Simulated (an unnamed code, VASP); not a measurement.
**Two plane-wave programs on LiSi2B3**

Contents of INCAR:

```
SYSTEM = LiSi2B3
PREC     = Accurate       ! precision mode
ENCUT    = 750            ! plane-wave cutoff, eV
EDIFF    = 1E-7           ! SCF threshold, eV
ISMEAR   = 0              ! smearing method
SIGMA    = 0.1            ! smearing width, eV
LREAL    = .FALSE.        ! projectors in reciprocal space
LASPH    = .TRUE.         ! aspherical terms in the spheres
NELM     = 120            ! most SCF steps
ALGO     = Normal         ! electronic algorithm
ISIF     = 3              ! what is computed and relaxed
LWAVE    = .FALSE.        ! write WAVECAR
LCHARG   = .FALSE.        ! write CHGCAR
GGA      = PE             ! functional
IBRION   = 2              ! ionic algorithm
NSW      = 90             ! ionic steps
EDIFFG   = -0.04          ! ionic threshold
GGA_COMPAT= .FALSE.      
NELMIN   = 4
```

Contents of KPOINTS:

```
regular mesh
0
G
  6 6 4
  0 0 0
```

The input POSCAR:

```
LiSi2B3
1.0
    3.4505023500      0.0000000000      0.0000000000
   -1.7252511700      2.9882226900      0.0000000000
    0.0000000000      0.0000000000      6.0919979200
Li Si B
1 2 3
Direct
    0.0000000000      0.0000000000      0.5000000000
    0.3333333300      0.6666666700      0.5000000000
    0.6666666700      0.3333333300      0.5000000000
    0.0000000000      0.0000000000      0.7432735700
    0.0000000000      0.0000000000      0.2567264300
    0.0000000000      0.0000000000      0.0000000000
```

Input for the unnamed code:

```yaml
crystal:
  lattice:
    - [3.45050235, 0.0, 0.0]
    - [-1.72525117, 2.98822269, 0.0]
    - [0.0, 0.0, 6.09199792]
  atoms:
    - { symbol: Li, position: [0.0, 0.0, 0.5] }
    - { symbol: Si, position: [0.33333333, 0.66666667, 0.5] }
    - { symbol: Si, position: [0.66666667, 0.33333333, 0.5] }
    - { symbol: B, position: [0.0, 0.0, 0.74327357] }
    - { symbol: B, position: [0.0, 0.0, 0.25672643] }
    - { symbol: B, position: [0.0, 0.0, 0.0] }
basis:
  ecutwfc: 420
kpoints:
  mp_grid: { grid: [6, 6, 4] }
hamiltonian:
  xc: pbe
scf:
  occupations: { method: gaussian, width: 0.1 }
  lower_state_search: "off"
output:
  forces: true
  stress: true
  eigenvalues: true
relax:
  adjacent_minimum: "off"
  f_tol: 0.04
  max_steps: 70
  cell: { stress_tol: 0.4 }
```

Alike in both runs: task relaxation of cell and atoms; functional PBE; k mesh 6 × 6 × 4; occupations gaussian, width 0.1 eV; no spin polarisation.

|  | VASP | unnamed code |
| --- | --- | --- |
| version | VASP 6.6.1 | unnamed code |
| potentials or method | VASP PAW PBE potentials, release 64 (Li_sv, Si, B), cutoff 750 eV | scalar-relativistic, plane waves, PAW |
| valence electrons in the cell | 20 | 20 |

|  | VASP | unnamed code | unnamed code less VASP |
| --- | --- | --- | --- |
| gap on the k mesh at the Fermi level, each at its own relaxed structure (eV) | none | none | - |
| relaxed volume (Å³/atom) | 17.76 | 17.69 | -0.065 |
| relaxed cell length with the largest relative difference (Å) | 7.023 | 7.011 | -0.0113 |

A gap of «none» marks a metal or a gap that the smearing closes.

Noted on VASP's run: the volume moved by over 15 %.

Time and hardware:

|  | unnamed code | VASP |
| --- | --- | --- |
| wall time | 7.6 s | not given |
| run on | 1 thread | 1 core |
| processor | AMD EPYC 9R45 (Zen 5) | Intel Xeon 6975P-C (Granite Rapids) |
| launch command | `dft run input.yaml --threads 1 --pin off --max-ram 2560MiB --backend cpu --events-out ev --progress --plain --runs-dir out` | `mpirun -np 1 vasp_std > vasp.out` |

Each time is that of a single run on a host shared with other jobs, which can slow it. The unnamed code's time covers its whole relaxation, of 11 steps. The unnamed code was a development build. These times show the scale of the cost.
